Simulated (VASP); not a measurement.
I, 1 atom in the cell. Symmetry: Fmmm, No. 69, orthorhombic system. The conventional cell has a = 4.396 Å, b = 4.519 Å, c = 7.023 Å, α = 90.00°, β = 90.00°, γ = 90.00°. I (site symmetry mmm) has 12 I at 3.15 to 4.18 Å within 4.2 Å. 

- Program: VASP 6.6.1
- Task: single point
- Functional: PBEsol
- Dispersion: D4
- Potentials or basis: VASP PAW PBE potentials, release 64 (I)
- Cutoff: 520 eV
- k mesh: 9 × 9 × 9
- Occupations: fermi-dirac, width 0.05 eV
- Spin: no spin polarisation
- Dipole correction: no
- Further INCAR settings: ALGO = Normal; EDIFF = 1e-06; NBANDS = 10

Potentials or basis: VASP PAW PBE potentials, release 64 (I).

Command:

```sh
$ cat potpaw_PBE.64/I/POTCAR > POTCAR
$ mpirun -np 1 vasp_std > vasp.out
```

Hardware: 1 thread of Intel(R) Xeon(R) 6975P-C (Granite Rapids), on a shared host.

Estimate the wall time of this run.

It took 10 s on 1 thread of Intel(R) Xeon(R) 6975P-C (Granite Rapids), with other jobs on the host, peak memory 0.18 GiB. Counts: scf iterations 10, k points 125.
